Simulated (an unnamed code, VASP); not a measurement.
# Two plane-wave programs on TePt2

```xyz
3
Lattice="2.8689 0.0000 0.0000 0.0000 2.8689 0.0000 0.0000 0.0000 7.8057" Properties=species:S:1:pos:R:3 pbc="T T T"
Te    0.0000    0.0000    0.0000
Pt    0.0000    0.0000    2.6210
Pt    0.0000    0.0000    5.1847
```

Alike in both runs: functional PBE; k mesh 6 × 6 × 3; occupations gaussian, width 0.2 eV; no spin polarisation.

The unnamed code relaxed the structure, and its values are those at the end. VASP's run is a single point on that final structure, the one shown.

|  | VASP | unnamed code |
| --- | --- | --- |
| version | VASP 6.6.1 | unnamed code |
| potentials or method | VASP PAW PBE potentials, release 64 (Te, Pt) | scalar-relativistic, plane waves, PAW |
| plane-wave cutoff (eV) | 500 | 420 |
| valence electrons in the cell | 26 | 52 |

```tsv
	VASP	unnamed code	unnamed code less VASP
gap on the k mesh at the Fermi level (eV)	none	none	-
pressure (GPa)	0.0	0.2	+0.16
rms of the force components (eV/Å)	0.004	0.003	-0.0015
```

A gap of «none» marks a metal or a gap that the smearing closes. VASP's potentials hold 26 valence electrons a cell and the unnamed code's 52, so a difference there can come from the potentials and not from the codes.

The k mesh is coarse, so the values compare programs but aren't converged. Spin-orbit coupling is off throughout.

Cost of the runs:

- unnamed code: 33 s of wall time on 1 thread of an Intel Xeon at 2.7 GHz, started by `dft run input.yaml --threads 1 --pin off --max-ram 2560MiB --backend cpu --events-out ev --progress --plain --runs-dir out`.

Each run was timed once on a host shared with other jobs, which can slow it. The unnamed code's time covers its whole relaxation, of 11 steps. The unnamed code was a development build.
